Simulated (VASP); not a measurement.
# Sb (R-3m) in VASP: settings compared, part 2 of 2

VASP 6.6.1.

## (4) Single point, r2SCAN (31.93 Å³/atom)

This run uses another cell than the first one, of 31.93 Å³/atom.

POSCAR reads:

```
Sb
1.0
    2.1719411320      1.2539707973      3.9079123994
   -2.1719411320      1.2539707973      3.9079123994
    0.0000000000     -2.5079415945      3.9079123994
Sb
2
Direct
    0.2307736307      0.2307736307      0.2307736307
    0.7692263693      0.7692263693      0.7692263693
```

INCAR.step1 reads:

```
  PREC = Accurate
  ENCUT = 520
  ISMEAR = 0
  SIGMA = 0.05
  LREAL = False
  LASPH = True
  NELM = 100
  NBANDS = 12
  GGA = PE
  ALGO = Normal
  EDIFF = 1E-4
  LWAVE = True
  LCHARG = False
```

INCAR.step2 reads:

```
  PREC = Accurate
  ENCUT = 520
  EDIFF = 1E-6
  ISMEAR = 0
  SIGMA = 0.05
  LREAL = False
  LASPH = True
  NELM = 100
  ALGO = Normal
  ISIF = 2
  LWAVE = False
  LCHARG = False
  METAGGA = R2SCAN
  LMIXTAU = True
  NBANDS = 12
  ISTART = 1
```

KPOINTS reads:

```
regular mesh
0
Gamma
  12 12 12
```

Run with:

```
$ cat potpaw_PBE.64/Sb/POTCAR > POTCAR
$ cp INCAR.step1 INCAR
$ mpirun -np 1 vasp_std > vasp.out
$ cp INCAR.step2 INCAR
$ mpirun -np 1 vasp_std > vasp.out
```

Run time: 8.8 min. Hardware: 1 thread of AMD EPYC 7R13 (Zen 3), shared host; peak memory 0.26 GiB.

Results (log left out):

```yaml
Free_energy: -51.3919 eV
Pressure: -0.2 GPa
Largest_force: 0.053 eV/Å
Band_gap_on_the_k_mesh: zero (bands 5 and 6 overlap by 0.13 eV)
```

Forces on the atoms (eV/Å):
```
Sb   0.000  0.000  0.053
Sb   0.000  0.000 -0.053
```

Stress tensor (GPa, compression positive):
```
-0.15  0.00  0.00
 0.00 -0.15  0.00
 0.00  0.00 -0.26
```

Levels at points of the mesh, in eV from the Fermi level:
| k point | band 2 | band 3 | band 4 | band 5 | band 6 | band 7 | band 8 | band 9 |
| --- | --- | --- | --- | --- | --- | --- | --- | --- |
| (0.00, 0.00, 0.00) | -5.16 | -2.27 | -1.92 | -1.92 | 1.81 | 2.56 | 2.56 | 5.60 |
| (0.50, 0.00, 0.00) | -9.82 | -2.28 | -2.22 | -0.37 | -0.14 | 0.31 | 0.79 | 7.72 |
| (0.50, 0.50, 0.00) | -8.42 | -5.33 | -3.80 | -3.71 | 1.68 | 4.80 | 5.73 | 6.72 |
| (0.50, 0.50, 0.50) | -9.00 | -1.49 | -1.49 | -0.42 | 0.34 | 0.34 | 1.35 | 7.09 |

Caveat: the PAW data sets were made with another functional, which shifts forces and pressure a little; spin-orbit coupling is left out, which moves the levels of the heavy elements.

## (5) Single point, r2SCAN

POSCAR reads:

```
Sb
1.0
    2.1731583109      1.2546735358      3.9192128587
   -2.1731583109      1.2546735358      3.9192128587
    0.0000000000     -2.5093470716      3.9192128587
Sb
2
Direct
    0.2305553613      0.2305553613      0.2305553613
    0.7694446387      0.7694446387      0.7694446387
```

INCAR.step1 reads:

```
SYSTEM = Sb
PREC = Accurate
ENCUT = 520
ISMEAR = 0
SIGMA = 0.05
LREAL = .FALSE.
LASPH = .TRUE.
NELM = 60
NBANDS = 12
GGA = PE
ALGO = Normal
EDIFF = 1E-4
LWAVE = .TRUE.
LCHARG = .FALSE.
```

INCAR.step2 reads:

```
SYSTEM = Sb
PREC = Accurate
ENCUT = 520
EDIFF = 1E-7
ISMEAR = 0
SIGMA = 0.05
LREAL = .FALSE.
LASPH = .TRUE.
NELM = 60
ALGO = Normal
ISIF = 2
LWAVE = .FALSE.
LCHARG = .FALSE.
METAGGA = R2SCAN
LMIXTAU = .TRUE.
NBANDS = 12
ISTART = 1
```

KPOINTS reads:

```
regular mesh
0
G
  12 12 12
  0 0 0
```

Potentials or basis: VASP PAW PBE potentials, release 64 (Sb).

Run with:

```
$ cat potpaw_PBE.64/Sb/POTCAR > POTCAR
$ cp INCAR.step1 INCAR
$ mpirun -np 1 vasp_std > vasp.out
$ cp INCAR.step2 INCAR
$ mpirun -np 1 vasp_std > vasp.out
```

OUTCAR:

```text
SYSTEM = Sb
   PREC = Accurate
   ENCUT = 520
   EDIFF = 1E-7
   ISMEAR = 0
   LREAL = .FALSE.
   LASPH = .TRUE.
   NELM = 60
   ISIF = 2
   METAGGA = R2SCAN
   ISTART = 1

 ion  position               nearest neighbor table
   1  0.231  0.231  0.231-   2 2.92   2 2.92   2 2.92   2 3.48   2 3.48   2 3.48
   2  0.769  0.769  0.769-   1 2.92   1 2.92   1 2.92   1 3.48   1 3.48   1 3.48

  LATTYP: Found a trigonal (rhomboedric) cell.
 ALAT       =     4.6537138027
 COS(alpha) =     0.5638725889

  Lattice vectors:

 A1 = (   2.1731583109,   1.2546735358,   3.9192128587)
 A2 = (  -2.1731583109,   1.2546735358,   3.9192128587)
 A3 = (   0.0000000000,  -2.5093470716,   3.9192128587)

Analysis of symmetry for initial positions (statically):
=====================================================================
 Subroutine PRICEL returns:
 Original cell was already a primitive cell.

 Routine SETGRP: Setting up the symmetry group for a
 trigonal (rhombohedral) supercell.

 Subroutine GETGRP returns: Found 12 space group operations
 (whereof 12 operations were pure point group operations)
 out of a pool of 12 trial point group operations.

[... 175 lines left out ...]
      5       4.6674      2.00000
      6       8.3629      0.00000
      7       9.1271      0.00000
      8       9.1271      0.00000
      9      12.1988      0.00000
     10      12.1988      0.00000
     11      12.4166      0.00000
     12      13.7321      0.00000
[... 331 lines left out ...]
 k-point    24 :      -0.4167    0.1667    0.0000
  band No.  band energies     occupation
      1      -3.9532      2.00000
      2      -3.1154      2.00000
      3       2.7215      2.00000
      4       4.0613      2.00000
      5       4.8328      2.00000
      6       7.5801      0.00000
      7       7.8523      0.00000
      8       9.6097      0.00000
      9      13.2947      0.00000
     10      14.0661      0.00000
     11      14.6532      0.00000
     12      16.5460      0.00000

 [... further k-points ...]

------------------------ aborting loop because EDIFF is reached ----------------------------------------

  FORCE on cell =-STRESS in cart. coord.  units (eV):
  Direction    XX          YY          ZZ          XY          YZ          ZX
  --------------------------------------------------------------------------------------
  -------------------------------------------------------------------------------------
  Total       -0.1060871     -0.1060871     -0.1406153      0.0000000      0.0000000      0.0000000
  in kB       -2.6509455     -2.6509455     -3.5137520      0.0000000      0.0000000      0.0000000
  external PRESSURE =      -2.9385477 kB  Pullay stress =       0.0000000 kB

 VOLUME and BASIS-vectors are now :
 -----------------------------------------------------------------------------
  energy-cutoff  :      520.00
  volume of cell :       64.12
      direct lattice vectors                 reciprocal lattice vectors
     2.173158311  1.254673536  3.919212859     0.230079878  0.132836680  0.085051092
    -2.173158311  1.254673536  3.919212859    -0.230079878  0.132836680  0.085051092
     0.000000000 -2.509347072  3.919212859     0.000000000 -0.265673360  0.085051092

 POSITION                                       TOTAL-FORCE (eV/Angst)
 -----------------------------------------------------------------------------------
      0.00000      0.00000      2.71079         0.000000     -0.000000      0.054518
      0.00000      0.00000      9.04685         0.000000      0.000000     -0.054518
 -----------------------------------------------------------------------------------
    total drift:                               -0.000000      0.000000     -0.000000

  FREE ENERGIE OF THE ION-ELECTRON SYSTEM (eV)
  ---------------------------------------------------
  free  energy   TOTEN  =       -51.3911741144 eV

  energy  without entropy=      -51.3909189792  energy(sigma->0) =      -51.39104655
```

OUTCAR.step1:

```text
SYSTEM = Sb
   PREC = Accurate
   ENCUT = 520
   ISMEAR = 0
   LREAL = .FALSE.
   LASPH = .TRUE.
[... 582 lines left out ...]
      0.00000      0.00000      2.71079         0.000000     -0.000000      0.223696
      0.00000      0.00000      9.04685         0.000000      0.000000     -0.223696
 -----------------------------------------------------------------------------------
    total drift:                               -0.000000      0.000000     -0.000000

  FREE ENERGIE OF THE ION-ELECTRON SYSTEM (eV)
  ---------------------------------------------------
  free  energy   TOTEN  =        -8.2672552466 eV

  energy  without entropy=       -8.2669166815  energy(sigma->0) =       -8.26708596
```

It took 7.6 min on 1 thread of AMD EPYC 7R13 (Zen 3), shared host; peak memory 0.26 GiB.

Results:

```
Free energy            : -51.3912 eV
Pressure               : -0.3 GPa
Largest force          : 0.055 eV/Å
Band gap on the k mesh : zero (bands 5 and 6 overlap by 0.13 eV)
```

Forces on the atoms (eV/Å):
```
Sb   0.000  0.000  0.055
Sb   0.000  0.000 -0.055
```

Caveat: the PAW data sets were made with another functional, which shifts forces and pressure a little; spin-orbit coupling is left out, which moves the levels of the heavy elements.

## (6) Summary

| level | cell | k mesh | gap on the mesh (eV) | pressure (GPa) | largest force (eV/Å) |
| --- | --- | --- | --- | --- | --- |
| PBE | a = 4.622 Å, angles 56.5°, 2 atoms, atomic positions A | 6 × 6 × 6 | none | 0.2 | 0.06 |
| r2SCAN | a = 4.617 Å, angles 56.1°, 2 atoms, atomic positions B | 12 × 12 × 12 | none | 0.1 | 0.05 |
| r2SCAN | a = 4.643 Å, angles 55.8°, 2 atoms, atomic positions C | 12 × 12 × 12 | none | -0.2 | 0.05 |
| r2SCAN | a = 4.654 Å, angles 55.7°, 2 atoms, atomic positions D | 12 × 12 × 12 | none | -0.3 | 0.05 |

Alike in all rows: task single point; potentials or basis VASP PAW PBE potentials, release 64 (Sb); no spin polarisation; cutoff (eV) 520; smearing gaussian 0.05 eV.

Caveats: spin-orbit coupling is left out, which moves the levels of the heavy elements; the PAW data sets were made with another functional, which shifts forces and pressure a little (at least some runs).

Total energies depend on the potentials used, so only differences within one code and one set of settings carry meaning.
